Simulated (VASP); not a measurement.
# Mn (Im-3m) in VASP: notebook

Mn is run at these levels: PBE; tasks: single point.

Program: VASP 6.6.1. These are calculated values, not measurements. Logs are shortened: lines on timing, memory, paths and dates and some standing lists are left out, and cuts for length are marked.

**1. The cell of the first run**

It takes space group Im-3m (No. 229, cubic). Conventional cell: a = 2.784 Å, b = 2.784 Å, c = 2.784 Å, α = 90.00°, β = 90.00°, γ = 90.00°. Within 3.2 Å of Mn (site symmetry m-3m) lie 14 Mn at 2.41 to 2.78 Å.

**2. Single point, PBE**

INCAR reads:

```
SYSTEM = Mn
PREC = Accurate
ENCUT = 520
EDIFF = 1E-7
ISMEAR = -1
SIGMA = 0.06122561905347299
LREAL = .False.
LASPH = .True.
NELM = 60
ALGO = Normal
ISIF = 2
LWAVE = .False.
LCHARG = .True.
GGA = PE
LELF = .True.
LVHAR = .True.
NBANDS = 12
```

KPOINTS reads:

```
regular mesh
0
Gamma
  19 19 19
  0 0 0
```

POSCAR reads:

```
Mn
1.0
   -1.3919029982      1.3919029982      1.3919029982
    1.3919029982     -1.3919029982      1.3919029982
    1.3919029982      1.3919029982     -1.3919029982
Mn
1
Direct
    0.0000000000      0.0000000000      0.0000000000
```

Potentials or basis: VASP PAW PBE potentials, release 64 (Mn_pv).

On the command line:

```
> cat potpaw_PBE.64/Mn_pv/POTCAR > POTCAR
> mpirun -np 1 vasp_std > vasp.out
```

OUTCAR:

```text
SYSTEM = Mn
   PREC = Accurate
   ENCUT = 520
   EDIFF = 1E-7
   ISMEAR = -1
   LREAL = .False.
   LASPH = .True.
   NELM = 60
   ISIF = 2
   GGA = PE

 ion  position               nearest neighbor table
   1  0.000  0.000  0.000-

  LATTYP: Found a body centered cubic cell.
 ALAT       =     2.7838059964

  Lattice vectors:

 A1 = (  -1.3919029982,   1.3919029982,   1.3919029982)
 A2 = (   1.3919029982,  -1.3919029982,   1.3919029982)
 A3 = (   1.3919029982,   1.3919029982,  -1.3919029982)

Analysis of symmetry for initial positions (statically):
=====================================================================
 Subroutine PRICEL returns:
 Original cell was already a primitive cell.

 Routine SETGRP: Setting up the symmetry group for a
 body centered cubic supercell.

 Subroutine GETGRP returns: Found 48 space group operations
 (whereof 48 operations were pure point group operations)
 out of a pool of 48 trial point group operations.

The static configuration has the point symmetry O_h .

Analysis of symmetry for dynamics (positions and initial velocities):
=====================================================================
 Subroutine PRICEL returns:
 Original cell was already a primitive cell.

 Routine SETGRP: Setting up the symmetry group for a
 body centered cubic supercell.

 Subroutine GETGRP returns: Found 48 space group operations
 (whereof 48 operations were pure point group operations)
 out of a pool of 48 trial point group operations.

The dynamic configuration has the point symmetry O_h .

 Subroutine INISYM returns: Found 48 space group operations
 (whereof 48 operations are pure point group operations),
 and found     1 'primitive' translations

----------------------------------------------------------------------------------------

                                     Primitive cell

  volume of cell :      10.7867

  direct lattice vectors                    reciprocal lattice vectors
    -1.391902998  1.391902998  1.391902998     0.000000000  0.359220435  0.359220435
     1.391902998 -1.391902998  1.391902998     0.359220435  0.000000000  0.359220435
     1.391902998  1.391902998 -1.391902998     0.359220435  0.359220435  0.000000000

  length of vectors
     2.410846712  2.410846712  2.410846712     0.508014411  0.508014411  0.508014411

  position of ions in fractional coordinates (direct lattice)
     0.000000000  0.000000000  0.000000000

  ion indices of the primitive-cell ions
   primitive index   ion index
                 1           1

----------------------------------------------------------------------------------------

 KPOINTS: regular mesh

Automatic generation of k-mesh.
 Grid dimensions read from file:
 generate k-points for:   19   19   19

 Generating k-lattice:

  Cartesian coordinates                     Fractional coordinates (reciprocal lattice)
     0.000000000  0.018906339  0.018906339     0.052631579  0.000000000  0.000000000
     0.018906339  0.000000000  0.018906339     0.000000000  0.052631579  0.000000000
     0.018906339  0.018906339  0.000000000     0.000000000  0.000000000  0.052631579

  Length of vectors
     0.026737601  0.026737601  0.026737601

  Shift w.r.t. Gamma in fractional coordinates (k-lattice)
     0.000000000  0.000000000  0.000000000

 Subroutine IBZKPT returns following result:
 ===========================================

 Found    220 irreducible k-points:

 Following reciprocal coordinates:
            Coordinates               Weight
  0.000000  0.000000  0.000000      1.000000
  0.052632  0.000000  0.000000     12.000000
  0.105263  0.000000  0.000000     12.000000
  0.157895  0.000000  0.000000     12.000000
  0.210526  0.000000  0.000000     12.000000
  0.263158  0.000000  0.000000     12.000000
[... 16 lines left out ...]
  0.263158  0.105263 -0.000000     48.000000
  0.315789  0.105263 -0.000000     48.000000
 [... further k-points ...]
   k-points           NKPTS =    220   k-points in BZ     NKDIM =    220   number of bands    NBANDS=     12
   number of dos      NEDOS =    301   number of ions     NIONS =      1
   total plane-waves  NPLWV =   5832
   dimension x,y,z NGX =    18 NGY =   18 NGZ =   18
   dimension x,y,z NGXF=    36 NGYF=   36 NGZF=   36
   ions per type =               1
   NGX,Y,Z   is equivalent  to a cutoff of  12.41, 12.41, 12.41 a.u.
   NGXF,Y,Z  is equivalent  to a cutoff of  24.82, 24.82, 24.82 a.u.
 SYSTEM =  Mn
   PREC   = accura    normal or accurate (medium, high low for compatibility)
   ISTART =      0    job   : 0-new  1-cont  2-samecut
   ICHARG =      2    charge: 1-file 2-atom 10-const
   ISPIN  =      1    spin polarized calculation?
   LNONCOLLINEAR =      F non collinear calculations
   LSORBIT =      F    spin-orbit coupling
   LASPH  =      T    aspherical Exc in radial PAW
   ENCUT  =  520.0 eV  38.22 Ry    6.18 a.u.   4.48  4.48  4.48*2*pi/ulx,y,z
   NELM   =     60;   NELMIN=  2; NELMDL= -5     # of ELM steps
   EDIFF  = 0.1E-06   stopping-criterion for ELM
   LREAL  =      F    real-space projection
   EDIFFG = 0.1E-05   stopping-criterion for IOM
   NSW    =      0    number of steps for IOM
   IBRION =     -1    ionic relax: 0-MD 1-quasi-New 2-CG
   NFREE  =      0    steps in history (QN), initial steepest desc. (CG)
   ISIF   =      2    stress and relaxation
   ISYM   =      2    0-nonsym 1-usesym 2-fastsym
   POTIM  = 0.5000    time-step for ionic-motion
   TEBEG  =    0.0;   TEEND  =   0.0 temperature during run
   PSTRESS=    0.0 pullay stress
   NELECT =      13.0000    total number of electrons
   NUPDOWN=      -1.0000    fix difference up-down
   EMIN   =  10.00;   EMAX   =-10.00  energy-range for DOS
   EFERMI =   0.00;   METHOD = LEGACY
   ISMEAR =    -1;   SIGMA  =   0.06  broadening in eV -4-tet -1-fermi 0-gaus
   EFERMI_NEDOS =   21; number of points for ismear=-14 and -15
   IALGO  =     38    algorithm
   IMIX   =      4    mixing-type and parameters
     AMIX     =   0.40;   BMIX     =  1.00
     AMIX_MAG =   1.60;   BMIX_MAG =  1.00
  volume/ion in A,a.u.               =      10.79        72.79
  Fermi-wavevector in a.u.,A,eV,Ry     =   1.742183  3.292248 41.296401  3.035200
  Thomas-Fermi vector in A             =   2.814497
   LORBIT       =      0    0 simple, 1 ext, 2 COOP (PROOUT), +10 PAW based schemes
   GGA     = PE    functional components
   LHFCALC =     F    Hartree Fock is set to
   AEXX    =    0.0000 exact exchange contribution
   IVDW    =     0    specifies the selected vdW correction
   LEPSILON=     F    determine dielectric tensor
   LRPA    =     F    only Hartree local field effects (RPA)
 non-spin polarized calculation
  energy-cutoff  :      520.00
  volume of cell :       10.79
 maximum number of plane-waves:       321
 NGX is ok and might be reduce to    18
   NGX =  9   NGY =  9   NGZ =  9

 number of electron      13.0000001 magnetization

 Free energy of the ion-electron system (eV)
  ---------------------------------------------------
  ext. energy  EPLUGINS =         0.00000000
  ---------------------------------------------------
  free energy    TOTEN  =        -8.85019002 eV

  energy without entropy =       -8.82253615  energy(sigma->0) =       -8.83636309

 E-fermi :  10.7803     XC(G=0): -14.0024

 val. band max:       10.7695008893   @ k =   0.2105   0.0526   0.0000
 cond. band min:      10.7818749869   @ k =  -0.4737   0.4737   0.1053
 fundamental gap:      0.0123740976
 Fermi energy:        10.7802777455

 k-point     1 :       0.0000    0.0000    0.0000
  band No.  band energies     occupation
      1     -37.2263      2.00000
      2     -37.2263      2.00000
      3     -37.2263      2.00000
      4       2.1541      2.00000
      5       9.1938      2.00000
      6       9.1938      2.00000
      7       9.1938      2.00000
      8      11.1200      0.00776
      9      11.1200      0.00775
     10      34.4865      0.00000
     11      34.4865      0.00000
     12      34.4865      0.00000

 k-point     2 :       0.0526    0.0000    0.0000
  band No.  band energies     occupation
      1     -37.2475      2.00000
      2     -37.2330      2.00000
      3     -37.2264      2.00000
      4       2.2781      2.00000
      5       9.1503      2.00000
      6       9.1880      2.00000
      7       9.2721      2.00000
      8      11.0720      0.01690
      9      11.1232      0.00737
     10      34.0791      0.00000
     11      34.4256      0.00000
     12      34.5415      0.00000

 k-point     3 :       0.1053    0.0000    0.0000
  band No.  band energies     occupation
      1     -37.3083      2.00000
      2     -37.2521      2.00000
      3     -37.2266      2.00000
      4       2.6419      2.00000
      5       9.0260      2.00000
      6       9.1597      2.00000
      7       9.5021      2.00000
      8      10.9555      0.10811
      9      11.1338      0.00620
     10      32.9668      0.00000
     11      34.1505      0.00000
     12      34.6940      0.00000
[... 286 lines left out ...]
 k-point    23 :       0.2632    0.1053   -0.0000
  band No.  band energies     occupation
      1     -37.7639      2.00000
      2     -37.4063      2.00000
      3     -37.2567      2.00000
      4       5.6746      2.00000
      5       8.1594      2.00000
      6       8.7708      2.00000
      7      10.8026      0.81945
      8      11.4032      0.00008
      9      11.9652      0.00000
     10      25.1364      0.00000
     11      29.1298      0.00000
     12      33.4262      0.00000

 k-point    24 :       0.3158    0.1053   -0.0000
  band No.  band energies     occupation
      1     -37.8512      2.00000
      2     -37.4459      2.00000
      3     -37.2579      2.00000
      4       6.0169      2.00000
      5       7.9853      2.00000
      6       9.1840      2.00000
      7      10.9360      0.14568
      8      11.4931      0.00002
      9      12.6569      0.00000
     10      23.0670      0.00000
     11      28.4169      0.00000
     12      32.3817      0.00000

 [... further k-points ...]

------------------------ aborting loop because EDIFF is reached ----------------------------------------

  FORCE on cell =-STRESS in cart. coord.  units (eV):
  Direction    XX          YY          ZZ          XY          YZ          ZX
  --------------------------------------------------------------------------------------
  -------------------------------------------------------------------------------------
  Total       -0.0103858     -0.0103858     -0.0103858     -0.0000000      0.0000000      0.0000000
  in kB       -1.5426342     -1.5426342     -1.5426342     -0.0000000      0.0000000      0.0000000
  external PRESSURE =      -1.5426342 kB  Pullay stress =       0.0000000 kB

 VOLUME and BASIS-vectors are now :
 -----------------------------------------------------------------------------
  energy-cutoff  :      520.00
  volume of cell :       10.79
      direct lattice vectors                 reciprocal lattice vectors
    -1.391902998  1.391902998  1.391902998     0.000000000  0.359220435  0.359220435
     1.391902998 -1.391902998  1.391902998     0.359220435  0.000000000  0.359220435
     1.391902998  1.391902998 -1.391902998     0.359220435  0.359220435  0.000000000

 POSITION                                       TOTAL-FORCE (eV/Angst)
 -----------------------------------------------------------------------------------
      0.00000      0.00000      0.00000         0.000000      0.000000     -0.000000
 -----------------------------------------------------------------------------------
    total drift:                                0.000000      0.000000      0.000000

  FREE ENERGIE OF THE ION-ELECTRON SYSTEM (eV)
  ---------------------------------------------------
  free  energy   TOTEN  =        -8.8501900221 eV

  energy  without entropy=       -8.8225361504  energy(sigma->0) =       -8.83636309
```

Run time: 16 s. Hardware: 1 thread of Intel Xeon 6975P-C, shared host; peak memory 0.14 GiB.

Results:

| Item | Value |
| --- | --- |
| Free energy | -8.8502 eV |
| Pressure | -0.2 GPa |

Caveat: the run has no spin polarisation. Spin polarisation is off, so any magnetic state and its effect on volume and gap are missing.

**3. Single point, PBE**

This run uses another cell than the first one, of 11.00 Å³/atom, 1.020 times its volume.

INCAR reads:

```
SYSTEM = Mn
PREC = Accurate ; ENCUT = 520
EDIFF = 1E-7 ; ISMEAR = -1
SIGMA = 0.06122561905347299 ; LREAL = .FALSE.
LASPH = .TRUE. ; NELM = 60
ALGO = Normal ; ISIF = 2
LWAVE = .FALSE. ; LCHARG = .TRUE.
GGA = PE ; LELF = .TRUE.
LVHAR = .TRUE. ; NBANDS = 12
```

KPOINTS reads:

```
regular mesh
0
G
  19 19 19
  0 0 0
```

POSCAR reads:

```
Mn
1.0
   -1.4011211675      1.4011211675      1.4011211675
    1.4011211675     -1.4011211675      1.4011211675
    1.4011211675      1.4011211675     -1.4011211675
Mn
1
Direct
    0.0000000000      0.0000000000      0.0000000000
```

Potentials or basis: VASP PAW PBE potentials, release 64 (Mn_pv).

On the command line:

```
> cat potpaw_PBE.64/Mn_pv/POTCAR > POTCAR
> mpirun -np 1 vasp_std > vasp.out
```

It took 16 s on 1 thread of Intel Xeon 6975P-C, shared host; peak memory 0.14 GiB.

The run converged. Its results:

```yaml
Free_energy: -8.8465 eV
Pressure: -5.4 GPa
```

Levels at points of the mesh, in eV from the Fermi level:
| k point | band 3 | band 4 | band 5 | band 6 | band 7 | band 8 | band 9 | band 10 |
| --- | --- | --- | --- | --- | --- | --- | --- | --- |
| (0.00, 0.00, 0.00) | -48.01 | -8.53 | -1.54 | -1.54 | -1.54 | 0.33 | 0.33 | 23.54 |

Caveat: the run has no spin polarisation.

(Continued in part 2 of 2.)
